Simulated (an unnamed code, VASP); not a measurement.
# Al7Si: VASP beside the unnamed code

```xyz
8
Lattice="0.0000 4.0399 4.0399 4.0399 0.0000 4.0399 4.0399 4.0399 0.0000" Properties=species:S:1:pos:R:3 pbc="T T T"
Si    0.0000    0.0000    0.0000
Al    2.0200    2.0200    0.0000
Al    2.0200    0.0000    2.0200
Al    4.0399    2.0200    2.0200
Al    0.0000    2.0200    2.0200
Al    2.0200    4.0399    2.0200
Al    2.0200    2.0200    4.0399
Al    4.0399    4.0399    4.0399
```

Alike in both runs: task single point; functional PBEsol; k mesh 6 × 6 × 6; occupations fermi-dirac, width 0.0816 eV; no spin polarisation.

```csv
,VASP,unnamed code
version,VASP 6.6.1,unnamed code
potentials or method,"VASP PAW PBE potentials, release 64 (Si, Al), cutoff 400 eV","all-electron LAPW, scalar-relativistic"
```

```csv
,VASP,unnamed code,unnamed code less VASP
pressure (GPa),-2.9,-2.9,-0.01
```

VASP's potentials were made for PBE, not for PBEsol. The unnamed code ran all-electron here, and VASP with PAW potentials.

How long it took:

|  | VASP | unnamed code |
| --- | --- | --- |
| wall time | not given | 7.1 s |
| run on | 1 core | 2 threads |
| processor | Intel Xeon 8481C | Intel Xeon Platinum 8259CL (Skylake/Cascade Lake) |
| launch command | `mpirun -np 1 vasp_std > vasp.out` | `dft run input.yaml --threads 2 --pin off --max-ram 5120MiB --backend cpu --events-out ev --progress --plain --runs-dir out` |

Each time is that of a single run on a host shared with other jobs, which can slow it. A time includes anything else that the run computed. The unnamed code was a development build. These times show the scale of the cost.
